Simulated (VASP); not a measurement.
# Ta2C (P-3m1) in VASP: single point with r2SCAN

Aim: the single point of Ta2C with r2SCAN.

Everything below comes from runs of VASP 6.6.1. Logs are shortened: lines on timing, memory, paths and dates and some standing lists are left out, and cuts for length are marked.

**1. The cell of the first run**

Symmetry: P-3m1, No. 164, trigonal system. Conventional cell: a = 3.106 Å, b = 3.106 Å, c = 4.946 Å, α = 90.00°, β = 90.00°, γ = 120.00°. Within 2.9 Å of Ta (site symmetry 3m) lie 3 C at 2.18 Å. C (site symmetry -3m) has 6 Ta at 2.18 Å within 2.9 Å.

**2. Single point, r2SCAN**

POSCAR reads:

```
Ta2C
1.0
    3.1059007354      0.0000000000      0.0000000000
   -1.5529503677      2.6897889385      0.0000000000
    0.0000000000      0.0000000000      4.9464000000
Ta C
2 1
Direct
    0.3333333333      0.6666666667      0.2520100000
    0.6666666667      0.3333333333      0.7479900000
    0.0000000000      0.0000000000      0.0000000000
```

INCAR.step1 reads:

```
ALGO = Normal ; EDIFF = 1E-5
ENCUT = 770 ; GGA = PE
GGA_COMPAT = False ; ISMEAR = 0
ISYM = -1 ; KPAR = 1
LASPH = True ; LCHARG = False
LREAL = False ; LWAVE = True
NBANDS = 20 ; NELM = 120
PREC = Accurate ; SIGMA = 0.1
```

INCAR.step2 reads:

```
ALGO = Normal ; EDIFF = 1E-6
ENCUT = 770 ; GGA_COMPAT = False
ISIF = 2 ; ISMEAR = 0
ISTART = 1 ; ISYM = -1
KPAR = 1 ; LASPH = True
LCHARG = True ; LELF = True
LMIXTAU = True ; LREAL = False
LVHAR = True ; LWAVE = False
METAGGA = R2SCAN ; NBANDS = 20
NELM = 120 ; PREC = Accurate
SIGMA = 0.1
```

KPOINTS reads:

```
explicit points
432
Reciprocal
  0.04166667   0.04166667   0.08333333 2
  0.04166667   0.04166667   0.25000000 2
  0.04166667   0.04166667   0.41666667 2
  0.04166667   0.04166667   0.58333333 2
  0.04166667   0.04166667   0.75000000 2
  0.04166667   0.04166667   0.91666667 2
[... 424 lines left out ...]
  0.45833333   0.95833333   0.75000000 2
  0.45833333   0.95833333   0.91666667 2
```

Potentials or basis: VASP PAW PBE potentials, release 64 (Ta_pv, C).

Run with:

```sh
$ cat potpaw_PBE.64/Ta_pv/POTCAR potpaw_PBE.64/C/POTCAR > POTCAR
$ cp INCAR.step1 INCAR
$ mpirun -np 4 vasp_std > vasp.out
$ cp INCAR.step2 INCAR
$ mpirun -np 4 vasp_std > vasp.out
```

OUTCAR:

```text
EDIFF = 1E-6
   ENCUT = 770
   ISIF = 2
   ISMEAR = 0
   ISTART = 1
   ISYM = -1
   LASPH = True
   LREAL = False
   METAGGA = R2SCAN
   NELM = 120
   PREC = Accurate

 ion  position               nearest neighbor table
   1  0.333  0.667  0.252-   3 2.18   3 2.18   3 2.18   2 3.04   2 3.04   2 3.04   2 3.07   2 3.07
                             2 3.07
   2  0.667  0.333  0.748-   3 2.18   3 2.18   3 2.18   1 3.04   1 3.04   1 3.04   1 3.07   1 3.07
                             1 3.07
   3  0.000  0.000  0.000-   1 2.18   2 2.18   2 2.18   1 2.18   2 2.18   1 2.18

IMPORTANT INFORMATION: All symmetrisations will be switched off!
NOSYMM: (Re-)initialisation of all symmetry stuff for point group C_1.

----------------------------------------------------------------------------------------

                                     Primitive cell

  volume of cell :      41.3233

  direct lattice vectors                    reciprocal lattice vectors
     3.105900735  0.000000000  0.000000000     0.321967791  0.185888191  0.000000000
    -1.552950368  2.689788939  0.000000000     0.000000000  0.371776382  0.000000000
     0.000000000  0.000000000  4.946400000     0.000000000  0.000000000  0.202167233

  length of vectors
     3.105900735  3.105900735  4.946400000     0.371776382  0.371776382  0.202167233

  position of ions in fractional coordinates (direct lattice)
     0.333333333  0.666666667  0.252010000
     0.666666667  0.333333333  0.747990000
     0.000000000  0.000000000  0.000000000

  ion indices of the primitive-cell ions
   primitive index   ion index
                 1           1
                 2           2
                 3           3

----------------------------------------------------------------------------------------

 KPOINTS: explicit points

Read explicit list of k-points.

 Found    432 k-points:

 Following reciprocal coordinates:
            Coordinates               Weight
  0.041667  0.041667  0.083333      0.002315
  0.041667  0.041667  0.250000      0.002315
  0.041667  0.041667  0.416667      0.002315
  0.041667  0.041667  0.583333      0.002315
  0.041667  0.041667  0.750000      0.002315
  0.041667  0.041667  0.916667      0.002315
[... 16 lines left out ...]
  0.041667  0.291667  0.750000      0.002315
  0.041667  0.291667  0.916667      0.002315
 [... further k-points ...]
   k-points           NKPTS =    432   k-points in BZ     NKDIM =    432   number of bands    NBANDS=     20
   number of dos      NEDOS =    301   number of ions     NIONS =      3
   total plane-waves  NPLWV =  37632
   dimension x,y,z NGX =    28 NGY =   28 NGZ =   48
   dimension x,y,z NGXF=    56 NGYF=   56 NGZF=   96
   ions per type =               2   1
   NGX,Y,Z   is equivalent  to a cutoff of  14.99, 14.99, 16.13 a.u.
   NGXF,Y,Z  is equivalent  to a cutoff of  29.97, 29.97, 32.27 a.u.
 SYSTEM =  unknown system
   PREC   = accura    normal or accurate (medium, high low for compatibility)
   ISTART =      1    job   : 0-new  1-cont  2-samecut
   ICHARG =      0    charge: 1-file 2-atom 10-const
   ISPIN  =      1    spin polarized calculation?
   LNONCOLLINEAR =      F non collinear calculations
   LSORBIT =      F    spin-orbit coupling
   LASPH  =      T    aspherical Exc in radial PAW
   ENCUT  =  770.0 eV  56.59 Ry    7.52 a.u.   7.03  7.03 11.19*2*pi/ulx,y,z
   NELM   =    120;   NELMIN=  2; NELMDL=  0     # of ELM steps
   EDIFF  = 0.1E-05   stopping-criterion for ELM
   LREAL  =      F    real-space projection
   EDIFFG = 0.1E-04   stopping-criterion for IOM
   NSW    =      0    number of steps for IOM
   IBRION =     -1    ionic relax: 0-MD 1-quasi-New 2-CG
   NFREE  =      0    steps in history (QN), initial steepest desc. (CG)
   ISIF   =      2    stress and relaxation
   ISYM   =     -1    0-nonsym 1-usesym 2-fastsym
   POTIM  = 0.5000    time-step for ionic-motion
   TEBEG  =    0.0;   TEEND  =   0.0 temperature during run
   PSTRESS=    0.0 pullay stress
   NELECT =      26.0000    total number of electrons
   NUPDOWN=      -1.0000    fix difference up-down
   EMIN   =  10.00;   EMAX   =-10.00  energy-range for DOS
   EFERMI =   0.00;   METHOD = LEGACY
   ISMEAR =     0;   SIGMA  =   0.10  broadening in eV -4-tet -1-fermi 0-gaus
   EFERMI_NEDOS =   21; number of points for ismear=-14 and -15
   IALGO  =     38    algorithm
   IMIX   =      4    mixing-type and parameters
     AMIX     =   0.40;   BMIX     =  1.00
     AMIX_MAG =   1.60;   BMIX_MAG =  1.00
  volume/ion in A,a.u.               =      13.77        92.95
  Fermi-wavevector in a.u.,A,eV,Ry     =   1.402817  2.650939 26.774835  1.967895
  Thomas-Fermi vector in A             =   2.525541
   LORBIT       =      0    0 simple, 1 ext, 2 COOP (PROOUT), +10 PAW based schemes
   METAGGA = R2SCAN    functional components
   LHFCALC =     F    Hartree Fock is set to
   AEXX    =    0.0000 exact exchange contribution
   IVDW    =     0    specifies the selected vdW correction
   LEPSILON=     F    determine dielectric tensor
   LRPA    =     F    only Hartree local field effects (RPA)
 non-spin polarized calculation
 Gauss-broadening in eV      SIGMA  =   0.10
  energy-cutoff  :      770.00
  volume of cell :       41.32
 maximum number of plane-waves:      2018
 NGX is ok and might be reduce to    28

 number of electron      26.0000000 magnetization

 Free energy of the ion-electron system (eV)
  ---------------------------------------------------
  ext. energy  EPLUGINS =         0.00000000
  ---------------------------------------------------
  free energy    TOTEN  =      -109.17290185 eV

  energy without entropy =     -109.16992262  energy(sigma->0) =     -109.17141223

 E-fermi :   6.5568     XC(G=0): -13.8641

 val. band max:        6.5346649030   @ k =   0.1250   0.2083   0.2500
 cond. band min:       6.5698634168   @ k =   0.0417   0.9583   0.7500
 fundamental gap:      0.0351985138
 Fermi energy:         6.5567578608

 k-point     1 :       0.0417    0.0417    0.0833
  band No.  band energies     occupation
      1     -29.6148      2.00000
      2     -28.9615      2.00000
      3     -28.9417      2.00000
      4     -28.8542      2.00000
      5     -28.8233      2.00000
      6     -28.7502      2.00000
[... 12 lines left out ...]
     19      10.2694      0.00000
     20      14.1641      0.00000

 k-point     2 :       0.0417    0.0417    0.2500
  band No.  band energies     occupation
      1     -29.5098      2.00000
      2     -28.9458      2.00000
      3     -28.9277      2.00000
      4     -28.9108      2.00000
      5     -28.8391      2.00000
      6     -28.8261      2.00000
[... 12 lines left out ...]
     19      10.9128      0.00000
     20      13.0364      0.00000

 k-point     3 :       0.0417    0.0417    0.4167
  band No.  band energies     occupation
      1     -29.3272      2.00000
      2     -29.0933      2.00000
      3     -28.9141      2.00000
      4     -28.8981      2.00000
      5     -28.8761      2.00000
      6     -28.8642      2.00000
[... 12 lines left out ...]
     19      11.3576      0.00000
     20      12.3475      0.00000

 k-point     4 :       0.0417    0.0417    0.5833
  band No.  band energies     occupation
      1     -29.3272      2.00000
      2     -29.0933      2.00000
      3     -28.9141      2.00000
      4     -28.8981      2.00000
      5     -28.8761      2.00000
      6     -28.8642      2.00000
[... 12 lines left out ...]
     19      11.3576      0.00000
     20      12.3475      0.00000

 k-point     5 :       0.0417    0.0417    0.7500
  band No.  band energies     occupation
      1     -29.5098      2.00000
      2     -28.9458      2.00000
      3     -28.9277      2.00000
      4     -28.9108      2.00000
      5     -28.8391      2.00000
      6     -28.8261      2.00000
[... 12 lines left out ...]
     19      10.9128      0.00000
     20      13.0364      0.00000

 k-point     6 :       0.0417    0.0417    0.9167
  band No.  band energies     occupation
      1     -29.6148      2.00000
      2     -28.9615      2.00000
      3     -28.9417      2.00000
      4     -28.8542      2.00000
      5     -28.8233      2.00000
      6     -28.7502      2.00000
[... 12 lines left out ...]
     19      10.2694      0.00000
     20      14.1641      0.00000

 k-point     7 :       0.0417    0.1250    0.0833
  band No.  band energies     occupation
      1     -29.5702      2.00000
      2     -29.0582      2.00000
      3     -28.9899      2.00000
      4     -28.9351      2.00000
      5     -28.8387      2.00000
      6     -28.7654      2.00000
[... 12 lines left out ...]
     19      11.6148      0.00000
     20      13.8615      0.00000
[... 277 lines left out ...]
 k-point    20 :       0.0417    0.2917    0.2500
  band No.  band energies     occupation
      1     -29.5067      2.00000
      2     -29.3007      2.00000
      3     -29.1694      2.00000
      4     -29.0432      2.00000
      5     -28.9156      2.00000
      6     -28.8665      2.00000
[... 12 lines left out ...]
     19      12.1424      0.00000
     20      15.2321      0.00000

 k-point    21 :       0.0417    0.2917    0.4167
  band No.  band energies     occupation
      1     -29.4980      2.00000
      2     -29.3808      2.00000
      3     -29.0394      2.00000
      4     -28.9958      2.00000
      5     -28.9648      2.00000
      6     -28.9241      2.00000
[... 12 lines left out ...]
     19      12.4260      0.00000
     20      15.2673      0.00000

 k-point    22 :       0.0417    0.2917    0.5833
  band No.  band energies     occupation
      1     -29.4554      2.00000
      2     -29.4256      2.00000
      3     -29.0512      2.00000
      4     -29.0088      2.00000
      5     -28.9498      2.00000
      6     -28.9121      2.00000
[... 12 lines left out ...]
     19      12.9312      0.00000
     20      14.2208      0.00000

 k-point    23 :       0.0417    0.2917    0.7500
  band No.  band energies     occupation
      1     -29.4594      2.00000
      2     -29.3576      2.00000
      3     -29.1748      2.00000
      4     -29.0514      2.00000
      5     -28.9056      2.00000
      6     -28.8536      2.00000
[... 12 lines left out ...]
     19      12.6764      0.00000
     20      13.6358      0.00000

 k-point    24 :       0.0417    0.2917    0.9167
  band No.  band energies     occupation
      1     -29.4150      2.00000
      2     -29.3620      2.00000
      3     -29.2339      2.00000
      4     -29.0716      2.00000
      5     -28.8806      2.00000
      6     -28.8387      2.00000
[... 12 lines left out ...]
     19      12.9803      0.00000
     20      13.5754      0.00000

 [... further k-points ...]
[... 5 lines left out ...]
  --------------------------------------------------------------------------------------
  -------------------------------------------------------------------------------------
  Total        0.5056318      0.5140292      0.4127320      0.0072720     -0.0062510      0.0108270
  in kB       19.6042383     19.9298192     16.0023475      0.2819500     -0.2423638      0.4197812
  external PRESSURE =      18.5121350 kB  Pullay stress =       0.0000000 kB

 VOLUME and BASIS-vectors are now :
 -----------------------------------------------------------------------------
  energy-cutoff  :      770.00
  volume of cell :       41.32
      direct lattice vectors                 reciprocal lattice vectors
     3.105900735  0.000000000  0.000000000     0.321967791  0.185888191  0.000000000
    -1.552950368  2.689788939  0.000000000     0.000000000  0.371776382  0.000000000
     0.000000000  0.000000000  4.946400000     0.000000000  0.000000000  0.202167233

 POSITION                                       TOTAL-FORCE (eV/Angst)
 -----------------------------------------------------------------------------------
     -0.00000      1.79319      1.24654        -0.001638      0.000946      0.300908
      1.55295      0.89660      3.69986         0.001638     -0.000946     -0.300790
      0.00000      0.00000      0.00000         0.000000     -0.000000     -0.000118
 -----------------------------------------------------------------------------------
    total drift:                                0.000000     -0.000000     -0.000133

  FREE ENERGIE OF THE ION-ELECTRON SYSTEM (eV)
  ---------------------------------------------------
  free  energy   TOTEN  =      -109.1729018531 eV

  energy  without entropy=     -109.1699226164  energy(sigma->0) =     -109.17141223
```

Wall time 12 min (4 MPI ranks of AMD EPYC 7R43 (Zen 3), shared host); peak memory 0.36 GiB.

Results:

```
Free energy            : -109.1729 eV
Pressure               : 1.9 GPa
Largest force          : 0.301 eV/Å
Band gap on the k mesh : zero (bands 13 and 14 overlap by 0.54 eV)
```

Forces on the atoms (eV/Å):
```
Ta  -0.002  0.001  0.301
Ta   0.002 -0.001 -0.301
C    0.000  0.000  0.000
```

Stress tensor (GPa, compression positive):
```
 1.96  0.03  0.04
 0.03  1.99 -0.02
 0.04 -0.02  1.60
```

Levels at points of the mesh, in eV from the Fermi level:
```
           k point  band 10  band 11  band 12  band 13  band 14  band 15  band 16  band 17
(0.04, 0.04, 0.08)    -3.89    -3.03    -0.18     0.24     0.62     0.84     1.25     2.74
```

Caveat: the PAW data sets were made with another functional, which shifts forces and pressure a little; spin-orbit coupling is left out, which moves the levels of the heavy elements.

The gap in the log of VASP goes by the Fermi energy; the results here count the filled bands.